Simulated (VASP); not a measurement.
Hf2ClO4, 7 atoms in the cell. The cell holds a slab with vacuum, 7 atoms: a = 3.587 Å, b = 3.587 Å, c = 21.461 Å, α = 90.00°, β = 90.00°, γ = 120.00°. 

```yaml
Program: VASP 6.6.1
Task: single point
Functional: PBE
Dispersion: D3(BJ)
Potentials_or_basis: VASP PAW PBE potentials, release 64 (O, Hf_pv, Cl)
Cutoff: 520 eV
k_mesh: 9 × 9 × 1
Occupations: gaussian, width 0.05 eV
Spin: collinear spin
Starting_moments: "[0.0, 0.0, 0.0, 0.0, 0.0, 0.0, 1.0] μB"
Dipole_correction: yes
Further_INCAR_settings: ALGO = Normal; EDIFF = 1e-06; NBANDS = 38; NELMDL = -8
```

Potentials or basis: VASP PAW PBE potentials, release 64 (O, Hf_pv, Cl).

Run with:

```sh
$ cat potpaw_PBE.64/O/POTCAR potpaw_PBE.64/Hf_pv/POTCAR potpaw_PBE.64/Cl/POTCAR > POTCAR
$ mpirun -np 1 vasp_std > vasp.out
```

Hardware: 1 thread of Intel(R) Xeon(R) 6975P-C (Granite Rapids), with other jobs on the host.

Q: How long does it take, and how much memory?

A: It took 15 min on 1 thread of Intel(R) Xeon(R) 6975P-C (Granite Rapids) (shared host), peak memory 0.8 GiB. Counts: scf iterations 34, k points 41.
